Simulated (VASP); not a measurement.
# W (P6_3/mmc) in VASP: a series of runs

The runs below take W through single point, with r2SCAN, r2SCAN0.

Everything below comes from runs of VASP 6.6.1. Logs are shortened: lines on timing, memory, paths and dates and some standing lists are left out, and cuts for length are marked.

## 1. The cell of the first run

Symmetry: P6_3/mmc, No. 194, hexagonal system. The conventional cell has a = 2.828 Å, b = 2.828 Å, c = 5.084 Å, α = 90.00°, β = 90.00°, γ = 120.00°. W (site symmetry -6m2) has 12 W at 2.83 to 3.02 Å within 3.7 Å.

This isn't the form of W at room conditions, which is bcc.

## 2. Single point, r2SCAN (17.61 Å³/atom)

File POSCAR:

```
W
1.0
    2.8282167452      0.0000000000      0.0000000000
   -1.4141083726      2.4493075487      0.0000000000
    0.0000000000      0.0000000000      5.0842729714
W
2
Direct
    0.3333333333      0.6666666667      0.2500000000
    0.6666666667      0.3333333333      0.7500000000
```

File INCAR.step1:

```
SYSTEM = W
PREC = Accurate
ENCUT = 520
ISMEAR = -1
SIGMA = 0.1
LREAL = .FALSE.
LASPH = .TRUE.
NELM = 60
NBANDS = 21
GGA = PE
ALGO = Normal
EDIFF = 1E-4
LWAVE = .TRUE.
LCHARG = .FALSE.
```

File INCAR.step2:

```
SYSTEM = W
PREC = Accurate
ENCUT = 520
EDIFF = 1E-6
ISMEAR = -1
SIGMA = 0.1
LREAL = .FALSE.
LASPH = .TRUE.
NELM = 60
ALGO = Normal
ISIF = 2
LWAVE = .FALSE.
LCHARG = .FALSE.
METAGGA = R2SCAN
LMIXTAU = .TRUE.
NBANDS = 21
ISTART = 1
```

File KPOINTS:

```
Automatic mesh
0
G
  15 15 7
  0 0 0
```

Potentials or basis: VASP PAW PBE potentials, release 64 (W_sv).

The run is started by

```console
> cat potpaw_PBE.64/W_sv/POTCAR > POTCAR
> cp INCAR.step1 INCAR
> mpirun -np 1 vasp_std > vasp.out
> cp INCAR.step2 INCAR
> mpirun -np 1 vasp_std > vasp.out
```

OUTCAR:

```text
SYSTEM = W
   PREC = Accurate
   ENCUT = 520
   EDIFF = 1E-6
   ISMEAR = -1
   LREAL = .FALSE.
   LASPH = .TRUE.
   NELM = 60
   ISIF = 2
   METAGGA = R2SCAN
   ISTART = 1

 ion  position               nearest neighbor table
   1  0.333  0.667  0.250-   2 3.02   2 3.02   2 3.02   2 3.02   2 3.02   2 3.02
   2  0.667  0.333  0.750-   1 3.02   1 3.02   1 3.02   1 3.02   1 3.02   1 3.02

  LATTYP: Found a hexagonal cell.
 ALAT       =     2.8282167452
 C/A-ratio  =     1.7976956611

  Lattice vectors:

 A1 = (   2.8282167452,   0.0000000000,   0.0000000000)
 A2 = (  -1.4141083726,   2.4493075487,   0.0000000000)
 A3 = (   0.0000000000,   0.0000000000,   5.0842729714)

Analysis of symmetry for initial positions (statically):
=====================================================================
 Subroutine PRICEL returns:
 Original cell was already a primitive cell.

 Routine SETGRP: Setting up the symmetry group for a
 hexagonal supercell.

 Subroutine GETGRP returns: Found 24 space group operations
 (whereof 12 operations were pure point group operations)
 out of a pool of 24 trial point group operations.

The static configuration has the point symmetry D_3d.
 The point group associated with its full space group is D_6h.

Analysis of symmetry for dynamics (positions and initial velocities):
=====================================================================
 Subroutine PRICEL returns:
 Original cell was already a primitive cell.

 Routine SETGRP: Setting up the symmetry group for a
 hexagonal supercell.

 Subroutine GETGRP returns: Found 24 space group operations
 (whereof 12 operations were pure point group operations)
 out of a pool of 24 trial point group operations.

The dynamic configuration has the point symmetry D_3d.
 The point group associated with its full space group is D_6h.

 Subroutine INISYM returns: Found 24 space group operations
 (whereof 12 operations are pure point group operations),
 and found     1 'primitive' translations

----------------------------------------------------------------------------------------

                                     Primitive cell

  volume of cell :      35.2196

  direct lattice vectors                    reciprocal lattice vectors
[... 79 lines left out ...]
   ISTART =      1    job   : 0-new  1-cont  2-samecut
   ICHARG =      0    charge: 1-file 2-atom 10-const
   ISPIN  =      1    spin polarized calculation?
   LNONCOLLINEAR =      F non collinear calculations
   LSORBIT =      F    spin-orbit coupling
   LASPH  =      T    aspherical Exc in radial PAW
   ENCUT  =  520.0 eV  38.22 Ry    6.18 a.u.   5.26  5.26  9.45*2*pi/ulx,y,z
   NELM   =     60;   NELMIN=  2; NELMDL=  0     # of ELM steps
   EDIFF  = 0.1E-05   stopping-criterion for ELM
   LREAL  =      F    real-space projection
   EDIFFG = 0.1E-04   stopping-criterion for IOM
   NSW    =      0    number of steps for IOM
   IBRION =     -1    ionic relax: 0-MD 1-quasi-New 2-CG
   NFREE  =      0    steps in history (QN), initial steepest desc. (CG)
   ISIF   =      2    stress and relaxation
   ISYM   =      2    0-nonsym 1-usesym 2-fastsym
   POTIM  = 0.5000    time-step for ionic-motion
   TEBEG  =    0.0;   TEEND  =   0.0 temperature during run
   PSTRESS=    0.0 pullay stress
   NELECT =      28.0000    total number of electrons
   NUPDOWN=      -1.0000    fix difference up-down
   EMIN   =  10.00;   EMAX   =-10.00  energy-range for DOS
   EFERMI =   0.00;   METHOD = LEGACY
   ISMEAR =    -1;   SIGMA  =   0.10  broadening in eV -4-tet -1-fermi 0-gaus
   EFERMI_NEDOS =   21; number of points for ismear=-14 and -15
   IALGO  =     38    algorithm
   IMIX   =      4    mixing-type and parameters
     AMIX     =   0.40;   BMIX     =  1.00
     AMIX_MAG =   1.60;   BMIX_MAG =  1.00
  volume/ion in A,a.u.               =      17.61       118.84
  Fermi-wavevector in a.u.,A,eV,Ry     =   1.516582  2.865924 31.293683  2.300021
  Thomas-Fermi vector in A             =   2.625952
   LORBIT       =      0    0 simple, 1 ext, 2 COOP (PROOUT), +10 PAW based schemes
   METAGGA = R2SCAN    functional components
   LHFCALC =     F    Hartree Fock is set to
   AEXX    =    0.0000 exact exchange contribution
   IVDW    =     0    specifies the selected vdW correction
   LEPSILON=     F    determine dielectric tensor
   LRPA    =     F    only Hartree local field effects (RPA)
 non-spin polarized calculation
  energy-cutoff  :      520.00
  volume of cell :       35.22
 maximum number of plane-waves:       957
 NGX is ok and might be reduce to    24

 number of electron      28.0000000 magnetization

 Free energy of the ion-electron system (eV)
  ---------------------------------------------------
  ext. energy  EPLUGINS =         0.00000000
  ---------------------------------------------------
  free energy    TOTEN  =      -101.44003381 eV

  energy without entropy =     -101.37676376  energy(sigma->0) =     -101.40839878

 E-fermi :   9.5095     XC(G=0): -14.2693

 val. band max:        9.4901105023   @ k =   0.2000   0.0000   0.0000
 cond. band min:       9.5130935636   @ k =   0.0667  -0.0000   0.0000
 fundamental gap:      0.0229830614
 Fermi energy:         9.5095244315

 k-point     1 :       0.0000    0.0000    0.0000
  band No.  band energies     occupation
      1     -66.3501      2.00000
      2     -66.2945      2.00000
      3     -30.2947      2.00000
      4     -29.5533      2.00000
      5     -29.3307      2.00000
      6     -29.3307      2.00000
[... 565 lines left out ...]
     20      17.5091      0.00000
     21      18.6983      0.00000

 [... further k-points ...]

------------------------ aborting loop because EDIFF is reached ----------------------------------------

  FORCE on cell =-STRESS in cart. coord.  units (eV):
  Direction    XX          YY          ZZ          XY          YZ          ZX
  --------------------------------------------------------------------------------------
  -------------------------------------------------------------------------------------
  Total       -4.4044937     -4.4044937     -3.4832071     -0.0000000      0.0000000     -0.0000000
  in kB     -200.3649278   -200.3649278   -158.4546571     -0.0000000      0.0000000     -0.0000000
  external PRESSURE =    -186.3948376 kB  Pullay stress =       0.0000000 kB

 VOLUME and BASIS-vectors are now :
 -----------------------------------------------------------------------------
  energy-cutoff  :      520.00
  volume of cell :       35.22
      direct lattice vectors                 reciprocal lattice vectors
     2.828216745  0.000000000  0.000000000     0.353579690  0.204139329  0.000000000
    -1.414108373  2.449307549  0.000000000     0.000000000  0.408278658  0.000000000
     0.000000000  0.000000000  5.084272971     0.000000000  0.000000000  0.196684955

 POSITION                                       TOTAL-FORCE (eV/Angst)
 -----------------------------------------------------------------------------------
     -0.00000      1.63287      1.27107         0.000000      0.000000      0.000000
      1.41411      0.81644      3.81320        -0.000000     -0.000000      0.000000
 -----------------------------------------------------------------------------------
    total drift:                               -0.000000      0.000000     -0.000000

  FREE ENERGIE OF THE ION-ELECTRON SYSTEM (eV)
  ---------------------------------------------------
  free  energy   TOTEN  =      -101.4400338104 eV

  energy  without entropy=     -101.3767637565  energy(sigma->0) =     -101.40839878
```

OSZICAR.step1:

```text
N       E                     dE             d eps       ncg     rms          rms(c)
DAV:   1     0.298018124768E+03    0.29802E+03   -0.17350E+04  4544   0.155E+03
DAV:   2    -0.163937856281E+02   -0.31441E+03   -0.30733E+03  4915   0.464E+02
DAV:   3    -0.260777984264E+02   -0.96840E+01   -0.94366E+01  5211   0.815E+01
DAV:   4    -0.261851880961E+02   -0.10739E+00   -0.10723E+00  4887   0.910E+00
DAV:   5    -0.261862964891E+02   -0.11084E-02   -0.11084E-02  5121   0.964E-01    0.240E+01
DAV:   6    -0.250967230613E+02    0.10896E+01   -0.14636E+00  4851   0.112E+01    0.872E+00
DAV:   7    -0.248455615878E+02    0.25116E+00   -0.65893E-01  5101   0.687E+00    0.850E-01
DAV:   8    -0.248362081414E+02    0.93534E-02   -0.12318E-02  4676   0.105E+00    0.135E-01
DAV:   9    -0.248360666044E+02    0.14154E-03   -0.55634E-04  5191   0.193E-01    0.659E-02
DAV:  10    -0.248360684082E+02   -0.18038E-05   -0.26522E-05  2503   0.472E-02
   1 F= -.24836068E+02 E0= -.24799843E+02  d E =-.724517E-01
```

It took 2.4 min on 1 thread of Intel Xeon Platinum 8488C (Sapphire Rapids), shared host; peak memory 0.2 GiB.

Results:

| Item | Value |
| --- | --- |
| Free energy | -101.4400 eV |
| Pressure | -18.6 GPa |
| Band gap on the k mesh | zero (bands 14 and 15 overlap by 1.60 eV) |

Stress tensor (GPa, compression positive):
```
-20.04   0.00   0.00
  0.00 -20.04   0.00
  0.00   0.00 -15.85
```

Levels at points of the mesh, in eV from the Fermi level:
| k point | band 11 | band 12 | band 13 | band 14 | band 15 | band 16 | band 17 | band 18 |
| --- | --- | --- | --- | --- | --- | --- | --- | --- |
| (0.00, 0.00, 0.00) | -1.76 | -0.73 | -0.35 | -0.35 | 0.17 | 0.17 | 2.13 | 2.13 |

Caveat: the cell stands under tension; the PAW data sets were made with another functional, which shifts forces and pressure a little; spin-orbit coupling is left out, which moves the levels of the heavy elements.

## 3. Single point, r2SCAN (18.26 Å³/atom)

This run uses another cell than the first one, of 18.26 Å³/atom.

File POSCAR:

```
W
1.0
    2.8627105928      0.0000000000      0.0000000000
   -1.4313552964      2.4791800970      0.0000000000
    0.0000000000      0.0000000000      5.1462824117
W
2
Direct
    0.3333333333      0.6666666667      0.2500000000
    0.6666666667      0.3333333333      0.7500000000
```

File INCAR.step1:

```
PREC     = Accurate       # precision mode
ENCUT    = 520            # plane-wave cutoff, eV
ISMEAR   = -1             # smearing method
SIGMA    = 0.1            # smearing width, eV
LREAL    = F              # projectors in reciprocal space
LASPH    = T              # aspherical terms in the spheres
NELM     = 80             # most SCF steps
NBANDS   = 21             # bands
GGA      = PE             # functional
ALGO     = Normal         # electronic algorithm
EDIFF    = 1E-4           # SCF threshold, eV
LWAVE    = T              # write WAVECAR
LCHARG   = F              # write CHGCAR
```

File INCAR.step2:

```
PREC     = Accurate       # precision mode
ENCUT    = 520            # plane-wave cutoff, eV
EDIFF    = 1E-6           # SCF threshold, eV
ISMEAR   = -1             # smearing method
SIGMA    = 0.1            # smearing width, eV
LREAL    = F              # projectors in reciprocal space
LASPH    = T              # aspherical terms in the spheres
NELM     = 80             # most SCF steps
ALGO     = Normal         # electronic algorithm
ISIF     = 2              # what is computed and relaxed
LWAVE    = F              # write WAVECAR
LCHARG   = T              # write CHGCAR
METAGGA  = R2SCAN         # meta-GGA
LMIXTAU  = T            
LELF     = T              # ELF
LVHAR    = T            
NBANDS   = 21             # bands
ISTART   = 1
```

File KPOINTS:

```
regular mesh
0
Gamma
  15 15 7
```

Potentials or basis: VASP PAW PBE potentials, release 64 (W_sv).

The run is started by

```console
> cat potpaw_PBE.64/W_sv/POTCAR > POTCAR
> cp INCAR.step1 INCAR
> mpirun -np 1 vasp_std > vasp.out
> cp INCAR.step2 INCAR
> mpirun -np 1 vasp_std > vasp.out
```

Wall time 2.4 min (1 thread of Intel Xeon Platinum 8488C (Sapphire Rapids), shared host); peak memory 0.2 GiB.

The run converged. Its results:

```
Free energy            : -101.2581 eV
Pressure               : -25.9 GPa
Band gap on the k mesh : zero (bands 14 and 15 overlap by 1.50 eV)
```

Stress tensor (GPa, compression positive):
```
-27.89   0.00   0.00
  0.00 -27.89   0.00
  0.00   0.00 -22.01
```

Levels at points of the mesh, in eV from the Fermi level:
| k point | band 11 | band 12 | band 13 | band 14 | band 15 | band 16 | band 17 | band 18 |
| --- | --- | --- | --- | --- | --- | --- | --- | --- |
| (0.00, 0.00, 0.00) | -1.67 | -0.77 | -0.31 | -0.31 | 0.17 | 0.17 | 2.05 | 2.05 |

Caveat: the stress differs along the axes, from -28 to -22 GPa; the PAW data sets were made with another functional, which shifts forces and pressure a little; spin-orbit coupling is left out, which moves the levels of the heavy elements.

[end of part 1 of 2]

The gap in the log of VASP goes by the Fermi energy; the results here count the filled bands.